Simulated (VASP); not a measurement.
Lu:

```
Lu
1.0
     3.46812    0.00000    0.00000
    -1.73406    3.00348    0.00000
     0.00000    0.00000   11.32688
Lu
4
Cartesian
  0.0000 0.0000 0.0000
  0.0000 0.0000 5.6634
  0.0000 2.0023 2.8317
  1.7341 1.0012 8.4952
```

```yaml
Program: VASP 6.6.1
Task: relaxation of cell and atoms
Functional: RPBE
Potentials_or_basis: VASP PAW PBE potentials, release 64 (Lu)
Cutoff: 600 eV
k_mesh: 10 × 10 × 3
Occupations: fermi-dirac, width 0.1 eV
Spin: no spin polarisation
```

At the start: pressure 1.6 GPa; volume 29.50 Å³/atom.

Problem. Where does the relaxation end?

Solution. Over 7 steps the energy falls by 7.1 meV/atom and the volume is 30.68 Å³/atom (+4.0 %); space group P6_3/mmc (No. 194, to 0.1 Å) before and after.

Step by step:
```tsv
step	energy change (eV)	largest force (eV/Å)	pressure (GPa)	volume (Å³)
1	0.0000	0.0000	1.63	117.99
2	-0.0270	0.0000	-0.17	123.19
3	-0.0271	0.0000	-0.06	122.92
4	-0.0271	0.0000	-0.12	123.02
5	-0.0282	0.0000	-0.14	122.87
6	-0.0284	0.0000	-0.11	122.70
7	-0.0284	0.0000	-0.03	122.73
```

Final structure:
```
CELL_PARAMETERS angstrom
3.53734 0.00000 0.00000
-1.76867 3.06343 0.00000
0.00000 0.00000 11.32602
ATOMIC_POSITIONS crystal
Lu 0.00000 0.00000 0.00000
Lu 0.00000 0.00000 0.50000
Lu 0.33333 0.66667 0.25000
Lu 0.66667 0.33333 0.75000
```

Caveat: the PAW data sets were made with another functional, which shifts forces and pressure a little.

The RPBE cell relaxation behind this (4 atoms in its input) took 52 min of wall time on one MPI rank of virtual AMD Turin. Launch command: `mpirun -np 1 vasp_std > vasp.out`. The host was shared with other jobs.
